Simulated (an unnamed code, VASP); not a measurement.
Sn2GeO3 in VASP and in the unnamed code

```xyz
12
Lattice="3.7921 0.0000 0.0000 0.0000 3.7921 0.0000 0.0000 0.0000 14.7242" Properties=species:S:1:pos:R:3 pbc="T T T"
Sn    0.0000    1.8960   13.3335
Sn    0.0000    1.8960    3.7647
Sn    1.8960    0.0000    1.3907
Sn    1.8960    0.0000   10.9596
Ge    0.0000    1.8960    8.3342
Ge    1.8960    0.0000    6.3901
O     1.8960    1.8960   12.1489
O     1.8960    1.8960    2.5753
O     1.8960    1.8960    7.3621
O     0.0000    0.0000   12.1489
O     0.0000    0.0000    2.5753
O     0.0000    0.0000    7.3621
```

Alike in both runs: functional PBE; k mesh 8 × 8 × 2; occupations gaussian, width 0.02 eV; no spin polarisation.

The unnamed code relaxed the structure, and its values are those at the end. VASP's run is a single point on that final structure, the one shown.

```csv
,VASP,unnamed code
version,VASP 6.6.1,unnamed code
potentials or method,"VASP PAW PBE potentials, release 64 (Sn_d, Ge_d, O), cutoff 520 eV","scalar-relativistic, plane waves, PAW"
valence electrons in the cell,120,120
```

|  | VASP | unnamed code | unnamed code less VASP |
| --- | --- | --- | --- |
| gap on the k mesh at the Fermi level (eV) | 0.85 | 0.85 | -0.001 |
| least direct gap on the mesh (eV) | 1.49 | 1.52 | +0.027 |
| pressure (GPa) | 0.2 | 0.0 | -0.20 |
| rms of the force components (eV/Å) | 0.030 | 0.003 | -0.0272 |

How long it took:

- unnamed code: 165 s of wall time on 1 thread of an Intel Xeon at 2.7 GHz, started by `dft run input.yaml --threads 1 --pin off --max-ram 2560MiB --backend cpu --events-out ev --progress --plain --runs-dir out`.

Each time is that of a single run on a shared host, so it is rough. The unnamed code's time covers its whole relaxation, of 4 steps. The unnamed code was a development build. These times show the scale of the cost.
